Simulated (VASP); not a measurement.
# Cd3SnO (Pm-3m) in VASP: further runs

The runs below take Cd3SnO through relaxation of cell and atoms, single point, with PBE.

All numbers are computed with VASP 6.6.1; they aren't measurements. Logs are shortened: lines on timing, memory, paths and dates and some standing lists are left out, and cuts for length are marked.

### 1 The cell of the first run

It takes space group Pm-3m (No. 221, cubic). Conventional cell: a = 4.629 Å, b = 4.629 Å, c = 4.629 Å, α = 90.00°, β = 90.00°, γ = 90.00°. Within 3.1 Å of Cd (site symmetry 4/mmm) lie 2 Sn at 2.31 Å. Sn (site symmetry m-3m) has 6 Cd at 2.31 Å within 3.1 Å. Within 4.3 Å of O (site symmetry m-3m) lie 12 Cd at 3.27 Å and 8 Sn at 4.01 Å.

The cell was generated, and may not be a known phase.

### 2 Relaxation of cell and atoms, PBE

INCAR

```
SYSTEM = Cd3SnO
PREC = Accurate
ENCUT = 600
EDIFF = 1E-7
ISMEAR = 0
SIGMA = 0.15
LREAL = .FALSE.
LASPH = .TRUE.
NELM = 120
ALGO = Normal
ISIF = 3
LWAVE = .FALSE.
LCHARG = .FALSE.
GGA = PE
IBRION = 2
NSW = 36
EDIFFG = -0.08
GGA_COMPAT = .FALSE.
NELMIN = 4
```

KPOINTS

```
regular mesh
0
G
  3 3 3
  0 0 0
```

POSCAR

```
Cd3SnO
1.0
    4.6286027600      0.0000000000      0.0000000000
    0.0000000000      4.6286027600      0.0000000000
    0.0000000000      0.0000000000      4.6286027600
Cd Sn O
3 1 1
Direct
    0.0000000000      0.5000000000      0.5000000000
    0.5000000000      0.0000000000      0.5000000000
    0.5000000000      0.5000000000      0.0000000000
    0.5000000000      0.5000000000      0.5000000000
    0.0000000000      0.0000000000      0.0000000000
```

Potentials or basis: VASP PAW PBE potentials, release 64 (Cd, Sn_d, O).

The run is started by

```bash
cat potpaw_PBE.64/Cd/POTCAR potpaw_PBE.64/Sn_d/POTCAR potpaw_PBE.64/O/POTCAR > POTCAR
mpirun -np 1 vasp_std > vasp.out
```

OUTCAR:

```text
SYSTEM = Cd3SnO
   PREC = Accurate
   ENCUT = 600
   EDIFF = 1E-7
   ISMEAR = 0
   LREAL = .FALSE.
   LASPH = .TRUE.
   NELM = 120
   ISIF = 3
   GGA = PE
   IBRION = 2
   NSW = 36
   EDIFFG = -0.08
   NELMIN = 4

 ion  position               nearest neighbor table
   1  0.000  0.500  0.500-   4 2.31   4 2.31   2 3.27   3 3.27   2 3.27   2 3.27   3 3.27   3 3.27
                             3 3.27   2 3.27
   2  0.500  0.000  0.500-   4 2.31   4 2.31   1 3.27   3 3.27   1 3.27   3 3.27   3 3.27   3 3.27
                             1 3.27   1 3.27
   3  0.500  0.500  0.000-   4 2.31   4 2.31   1 3.27   1 3.27   2 3.27   2 3.27   2 3.27   2 3.27
                             1 3.27   1 3.27
   4  0.500  0.500  0.500-   1 2.31   2 2.31   3 2.31   3 2.31   2 2.31   1 2.31
   5  0.000  0.000  0.000-

  LATTYP: Found a simple cubic cell.
 ALAT       =     4.6286027600

  Lattice vectors:

 A1 = (   4.6286027600,   0.0000000000,   0.0000000000)
 A2 = (   0.0000000000,   4.6286027600,   0.0000000000)
 A3 = (   0.0000000000,   0.0000000000,   4.6286027600)

Analysis of symmetry for initial positions (statically):
=====================================================================
 Subroutine PRICEL returns:
 Original cell was already a primitive cell.

 Routine SETGRP: Setting up the symmetry group for a
 simple cubic supercell.

 Subroutine GETGRP returns: Found 48 space group operations
 (whereof 48 operations were pure point group operations)
 out of a pool of 48 trial point group operations.

The static configuration has the point symmetry O_h .

Analysis of symmetry for dynamics (positions and initial velocities):
=====================================================================
 Subroutine PRICEL returns:
 Original cell was already a primitive cell.

 Routine SETGRP: Setting up the symmetry group for a
 simple cubic supercell.

 Subroutine GETGRP returns: Found 48 space group operations
 (whereof 48 operations were pure point group operations)
 out of a pool of 48 trial point group operations.

The dynamic configuration has the point symmetry O_h .

 Subroutine INISYM returns: Found 48 space group operations
 (whereof 48 operations are pure point group operations),
 and found     1 'primitive' translations

----------------------------------------------------------------------------------------

                                     Primitive cell

  volume of cell :      99.1630

  direct lattice vectors                    reciprocal lattice vectors
     4.628602760  0.000000000  0.000000000     0.216047920  0.000000000  0.000000000
     0.000000000  4.628602760  0.000000000     0.000000000  0.216047920  0.000000000
     0.000000000  0.000000000  4.628602760     0.000000000  0.000000000  0.216047920

  length of vectors
     4.628602760  4.628602760  4.628602760     0.216047920  0.216047920  0.216047920

  position of ions in fractional coordinates (direct lattice)
     0.000000000  0.500000000  0.500000000
     0.500000000  0.000000000  0.500000000
     0.500000000  0.500000000  0.000000000
     0.500000000  0.500000000  0.500000000
     0.000000000  0.000000000  0.000000000

  ion indices of the primitive-cell ions
   primitive index   ion index
                 1           1
                 2           2
                 3           3
                 4           4
                 5           5

----------------------------------------------------------------------------------------

 KPOINTS: regular mesh

Automatic generation of k-mesh.
 Grid dimensions read from file:
 generate k-points for:    3    3    3

 Generating k-lattice:

  Cartesian coordinates                     Fractional coordinates (reciprocal lattice)
     0.072015973  0.000000000  0.000000000     0.333333333  0.000000000  0.000000000
     0.000000000  0.072015973  0.000000000     0.000000000  0.333333333  0.000000000
     0.000000000  0.000000000  0.072015973     0.000000000  0.000000000  0.333333333

  Length of vectors
     0.072015973  0.072015973  0.072015973

  Shift w.r.t. Gamma in fractional coordinates (k-lattice)
     0.000000000  0.000000000  0.000000000

 Subroutine IBZKPT returns following result:
 ===========================================

 Found      4 irreducible k-points:

 Following reciprocal coordinates:
            Coordinates               Weight
  0.000000  0.000000  0.000000      1.000000
  0.333333  0.000000  0.000000      6.000000
  0.333333  0.333333  0.000000     12.000000
  0.333333  0.333333  0.333333      8.000000
   k-points           NKPTS =      4   k-points in BZ     NKDIM =      4   number of bands    NBANDS=     33
   number of dos      NEDOS =    301   number of ions     NIONS =      5
   total plane-waves  NPLWV =  64000
   dimension x,y,z NGX =    40 NGY =   40 NGZ =   40
   dimension x,y,z NGXF=    80 NGYF=   80 NGZF=   80
   ions per type =               3   1   1
   NGX,Y,Z   is equivalent  to a cutoff of  14.37, 14.37, 14.37 a.u.
   NGXF,Y,Z  is equivalent  to a cutoff of  28.73, 28.73, 28.73 a.u.
 SYSTEM =  Cd3SnO
   PREC   = accura    normal or accurate (medium, high low for compatibility)
   ISTART =      0    job   : 0-new  1-cont  2-samecut
   ICHARG =      2    charge: 1-file 2-atom 10-const
   ISPIN  =      1    spin polarized calculation?
   LNONCOLLINEAR =      F non collinear calculations
   LSORBIT =      F    spin-orbit coupling
   LASPH  =      T    aspherical Exc in radial PAW
   ENCUT  =  600.0 eV  44.10 Ry    6.64 a.u.   9.24  9.24  9.24*2*pi/ulx,y,z
   NELM   =    120;   NELMIN=  4; NELMDL= -5     # of ELM steps
   EDIFF  = 0.1E-06   stopping-criterion for ELM
   LREAL  =      F    real-space projection
   EDIFFG = -.8E-01   stopping-criterion for IOM
   NSW    =     36    number of steps for IOM
   IBRION =      2    ionic relax: 0-MD 1-quasi-New 2-CG
   NFREE  =      1    steps in history (QN), initial steepest desc. (CG)
   ISIF   =      3    stress and relaxation
   ISYM   =      2    0-nonsym 1-usesym 2-fastsym
   POTIM  = 0.5000    time-step for ionic-motion
   TEBEG  =    0.0;   TEEND  =   0.0 temperature during run
   PSTRESS=    0.0 pullay stress
   NELECT =      56.0000    total number of electrons
   NUPDOWN=      -1.0000    fix difference up-down
   EMIN   =  10.00;   EMAX   =-10.00  energy-range for DOS
   EFERMI =   0.00;   METHOD = LEGACY
   ISMEAR =     0;   SIGMA  =   0.15  broadening in eV -4-tet -1-fermi 0-gaus
   EFERMI_NEDOS =   21; number of points for ismear=-14 and -15
   IALGO  =     38    algorithm
   IMIX   =      4    mixing-type and parameters
     AMIX     =   0.40;   BMIX     =  1.00
     AMIX_MAG =   1.60;   BMIX_MAG =  1.00
  volume/ion in A,a.u.               =      19.83       133.84
  Fermi-wavevector in a.u.,A,eV,Ry     =   1.353176  2.557132 24.913425  1.831085
  Thomas-Fermi vector in A             =   2.480453
   LORBIT       =      0    0 simple, 1 ext, 2 COOP (PROOUT), +10 PAW based schemes
   GGA     = PE    functional components
   LHFCALC =     F    Hartree Fock is set to
   AEXX    =    0.0000 exact exchange contribution
   IVDW    =     0    specifies the selected vdW correction
   LEPSILON=     F    determine dielectric tensor
   LRPA    =     F    only Hartree local field effects (RPA)
 conjugate gradient relaxation of ions
 non-spin polarized calculation
 Gauss-broadening in eV      SIGMA  =   0.15
  energy-cutoff  :      600.00
  volume of cell :       99.16
 maximum number of plane-waves:      3346
 NGX is ok and might be reduce to    40

--------------------------------------- Ionic step        1  -------------------------------------------

 number of electron      56.0000002 magnetization

 Free energy of the ion-electron system (eV)
  ---------------------------------------------------
  ext. energy  EPLUGINS =         0.00000000
  ---------------------------------------------------
  free energy    TOTEN  =        -2.82004375 eV

  energy without entropy =       -2.81507564  energy(sigma->0) =       -2.81755970

 E-fermi :   3.9273     XC(G=0): -10.5711

 val. band max:        3.6861784521   @ k =   0.3333   0.3333   0.0000
 cond. band min:       4.0841552629   @ k =   0.0000   0.0000   0.0000
 fundamental gap:      0.3979768108
 Fermi energy:         3.9272583180

 k-point     1 :       0.0000    0.0000    0.0000
  band No.  band energies     occupation
      1     -19.1463      2.00000
      2     -19.1463      2.00000
      3     -18.7182      2.00000
      4     -18.7182      2.00000
      5     -18.7182      2.00000
      6     -11.1250      2.00000
[... 25 lines left out ...]
     32       9.8979      0.00000
[... 358 lines left out ...]
 POSITION                                       TOTAL-FORCE (eV/Angst)
 -----------------------------------------------------------------------------------
      0.00000      2.68909      2.68909         0.000000      0.000000      0.000000
      2.68909      0.00000      2.68909         0.000000      0.000000      0.000000
      2.68909      2.68909      0.00000         0.000000      0.000000      0.000000
      2.68909      2.68909      2.68909         0.000000      0.000000      0.000000
      0.00000      0.00000      0.00000         0.000000      0.000000      0.000000
 -----------------------------------------------------------------------------------
    total drift:                               -0.000000      0.000000     -0.000000

  FREE ENERGIE OF THE ION-ELECTRON SYSTEM (eV)
  ---------------------------------------------------
  free  energy   TOTEN  =        -7.6993080954 eV

  energy  without entropy=       -7.6099896183  energy(sigma->0) =       -7.65464886

--------------------------------------- Ionic step        4  -------------------------------------------

 number of electron      55.9999968 magnetization

 Free energy of the ion-electron system (eV)
  ---------------------------------------------------
  ext. energy  EPLUGINS =         0.00000000
  ---------------------------------------------------
  free energy    TOTEN  =        -7.72319938 eV

  energy without entropy =       -7.63337476  energy(sigma->0) =       -7.67828707

 E-fermi :   0.0835     XC(G=0):  -8.1441

 val. band max:        0.0391364051   @ k =   0.0000   0.0000   0.0000
 cond. band min:       0.4183735560   @ k =   0.3333   0.3333   0.0000
 fundamental gap:      0.3792371509
 Fermi energy:         0.0835167888

 k-point     1 :       0.0000    0.0000    0.0000
  band No.  band energies     occupation
      1     -20.8377      2.00000
      2     -20.8377      2.00000
      3     -20.7471      2.00000
      4     -20.7471      2.00000
      5     -20.7471      2.00000
      6     -14.6065      2.00000
[... 25 lines left out ...]
     32       5.4930      0.00000
[... 120 lines left out ...]
 VOLUME and BASIS-vectors are now :
 -----------------------------------------------------------------------------
  energy-cutoff  :      600.00
  volume of cell :      163.52
      direct lattice vectors                 reciprocal lattice vectors
     5.468304036  0.000000000 -0.000000000     0.182872056  0.000000000  0.000000000
     0.000000000  5.468304036  0.000000000    -0.000000000  0.182872056  0.000000000
     0.000000000  0.000000000  5.468304036     0.000000000 -0.000000000  0.182872056

 POSITION                                       TOTAL-FORCE (eV/Angst)
 -----------------------------------------------------------------------------------
      0.00000      2.73415      2.73415         0.000000      0.000000      0.000000
      2.73415      0.00000      2.73415         0.000000      0.000000      0.000000
      2.73415      2.73415      0.00000         0.000000      0.000000      0.000000
      2.73415      2.73415      2.73415         0.000000      0.000000      0.000000
      0.00000      0.00000      0.00000         0.000000      0.000000      0.000000
 -----------------------------------------------------------------------------------
    total drift:                               -0.000000      0.000000     -0.000000

  FREE ENERGIE OF THE ION-ELECTRON SYSTEM (eV)
  ---------------------------------------------------
  free  energy   TOTEN  =        -7.7231993752 eV

  energy  without entropy=       -7.6333747558  energy(sigma->0) =       -7.67828707

 reached required accuracy - stopping structural energy minimisation
```

It took 2.8 min on 1 thread of Intel Xeon (Emerald Rapids), shared host; peak memory 0.25 GiB.

What came out:

| Property | Result |
| --- | --- |
| Free energy | -7.7232 eV |
| Relaxed volume | 32.70 Å³/atom |
| Relaxed cell | a = 5.468 Å, b = 5.468 Å, c = 5.468 Å, α = 90.00°, β = 90.00°, γ = 90.00° |
| Space group after relaxing (to 0.1 Å) | Pm-3m (No. 221) |
| Energy gained by relaxing | 980.6 meV/atom |
| Ionic steps | 4 |
| Pressure after relaxing | -0.2 GPa |
| Band gap on the k mesh | zero (bands 28 and 29 overlap by 0.09 eV) |

The path:
```
step  energy change (eV)  largest force (eV/Å)  pressure (GPa)  volume (Å³)
   1              0.0000                0.0000           40.58        99.16
   2             -4.5825                0.0000           -3.21       190.14
   3             -4.8793                0.0000            1.26       155.56
   4             -4.9032                0.0000           -0.23       163.52
```

Final structure:
```
CELL_PARAMETERS angstrom
5.46830 0.00000 0.00000
0.00000 5.46830 0.00000
0.00000 0.00000 5.46830
ATOMIC_POSITIONS crystal
Cd 0.00000 0.50000 0.50000
Cd 0.50000 0.00000 0.50000
Cd 0.50000 0.50000 0.00000
Sn 0.50000 0.50000 0.50000
O 0.00000 0.00000 0.00000
```

Levels at points of the mesh, in eV from the Fermi level:
| k point | band 26 | band 27 | band 28 | band 29 | band 30 | band 31 |
| --- | --- | --- | --- | --- | --- | --- |
| (0.00, 0.00, 0.00) | -0.38 | -0.38 | -0.04 | -0.04 | -0.04 | 0.88 |

Caveat: the k points lie up to 0.38 Å⁻¹ apart in the final cell; the volume moved by over 15 % at a fixed basis, so the end points are rough; semilocal functionals underestimate gaps, and a narrow one can read as zero; spin-orbit coupling is left out, which moves the levels of the heavy elements.

### 3 Single point, PBE

This run uses another cell than the first one, of 21.16 Å³/atom.

INCAR

```
SYSTEM = Cd3SnO
PREC = Accurate
ENCUT = 600
EDIFF = 1E-6
ISMEAR = 0
SIGMA = 0.15
LREAL = .False.
LASPH = .True.
NELM = 120
ALGO = Normal
ISIF = 2
LWAVE = .False.
LCHARG = .False.
GGA = PE
NBANDS = 36
GGA_COMPAT = .False.
```

KPOINTS

```
regular mesh
0
Gamma
  3 3 3
  0 0 0
```

POSCAR

```
Cd3SnO
1.0
    4.7297940900      0.0000000000      0.0000000000
    0.0000000000      4.7297940900      0.0000000000
    0.0000000000      0.0000000000      4.7297940900
Cd Sn O
3 1 1
Direct
    0.5000000000      0.5000000000      0.0000000000
    0.0000000000      0.5000000000      0.5000000000
    0.5000000000      0.0000000000      0.5000000000
    0.0000000000      0.0000000000      0.0000000000
    0.5000000000      0.5000000000      0.5000000000
```

Potentials or basis: VASP PAW PBE potentials, release 64 (Cd, Sn_d, O).

The run is started by

```bash
cat potpaw_PBE.64/Cd/POTCAR potpaw_PBE.64/Sn_d/POTCAR potpaw_PBE.64/O/POTCAR > POTCAR
mpirun -np 1 vasp_std > vasp.out
```

It used 21 s of CPU time on 1 thread of Intel(R) Xeon(R) Processor (Emerald Rapids), with other jobs on the host.

Results (log left out):

```yaml
Free_energy: -11.2504 eV
Pressure: 0.5 GPa
Band_gap_on_the_k_mesh: zero (bands 28 and 29 overlap by 0.62 eV)
```

Levels at points of the mesh, in eV from the Fermi level:
```tsv
k point	band 26	band 27	band 28	band 29	band 30	band 31
(0.00, 0.00, 0.00)	-1.23	-0.69	-0.69	-0.69	-0.13	-0.13
```

Caveat: the k points lie up to 0.44 Å⁻¹ apart, too coarse for converged energies and pressures of a metal; semilocal functionals underestimate gaps, and a narrow one can read as zero; spin-orbit coupling is left out, which moves the levels of the heavy elements.

### 4 Single point, PBE

This run uses another cell than the first one, of 21.26 Å³/atom.

INCAR

```
SYSTEM = Cd3SnO
ALGO = Normal ; EDIFF = 1E-6
ENCUT = 600 ; GGA = PE
GGA_COMPAT = .FALSE. ; ISIF = 2
ISMEAR = 0 ; LASPH = .TRUE.
LCHARG = .FALSE. ; LREAL = .FALSE.
LWAVE = .FALSE. ; NBANDS = 36
NELM = 120 ; PREC = Accurate
SIGMA = 0.15
```

KPOINTS

```
k-points
0
G
  3 3 3
  0 0 0
```

POSCAR

```
Cd3SnO
1.0
    4.7373182458      0.0000000000      0.0000000000
    0.0000000000      4.7373182458      0.0000000000
    0.0000000000      0.0000000000      4.7373182458
Cd Sn O
3 1 1
Direct
    0.5000000000      0.0000000000      0.0000000000
    0.0000000000      0.5000000000      0.0000000000
    0.0000000000      0.0000000000      0.5000000000
    0.5000000000      0.5000000000      0.5000000000
    0.0000000000      0.0000000000      0.0000000000
```

The run is started by

```bash
cat potpaw_PBE.64/Cd/POTCAR potpaw_PBE.64/Sn_d/POTCAR potpaw_PBE.64/O/POTCAR > POTCAR
mpirun -np 1 vasp_std > vasp.out
```

Wall time 15 s (1 thread of Intel Xeon 8481C, shared host); peak memory 0.24 GiB.

The run converged. Its results:

```
Free energy            : -11.2519 eV
Pressure               : 0.2 GPa
Band gap on the k mesh : zero (bands 28 and 29 overlap by 0.61 eV)
```

Levels at points of the mesh, in eV from the Fermi level:
```tsv
k point	band 25	band 26	band 27	band 28	band 29	band 30	band 31	band 32
(0.00, 0.00, 0.00)	-4.92	-1.25	-0.68	-0.68	-0.68	-0.13	-0.13	5.49
```

Caveat: the k points lie up to 0.44 Å⁻¹ apart, too coarse for converged energies and pressures of a metal; semilocal functionals underestimate gaps, and a narrow one can read as zero; spin-orbit coupling is left out, which moves the levels of the heavy elements.

### 5 Overview

| task | cell | gap on the mesh (eV) | pressure (GPa) |
| --- | --- | --- | --- |
| relaxation of cell and atoms | relaxed from a = 4.629 Å, 5 atoms, atomic positions A | none | -0.2 |
| single point | a = 4.730 Å, 5 atoms, atomic positions B | none | 0.5 |
| single point | a = 4.737 Å, 5 atoms, atomic positions B | none | 0.2 |

Alike in all rows: level PBE; potentials or basis VASP PAW PBE potentials, release 64 (Cd, Sn_d, O); no spin polarisation; k mesh 3 × 3 × 3; cutoff (eV) 600; smearing gaussian 0.15 eV.

Caveats: all runs use coarse meshes; semilocal functionals underestimate gaps, and a narrow one can read as zero; spin-orbit coupling is left out, which moves the levels of the heavy elements; the volume moved by over 15 % at a fixed basis, so the end points are rough (at least some runs).

Total energies depend on the potentials used, so only differences within one code and one set of settings carry meaning.

The gap in the log of VASP goes by the Fermi energy; the results here count the filled bands.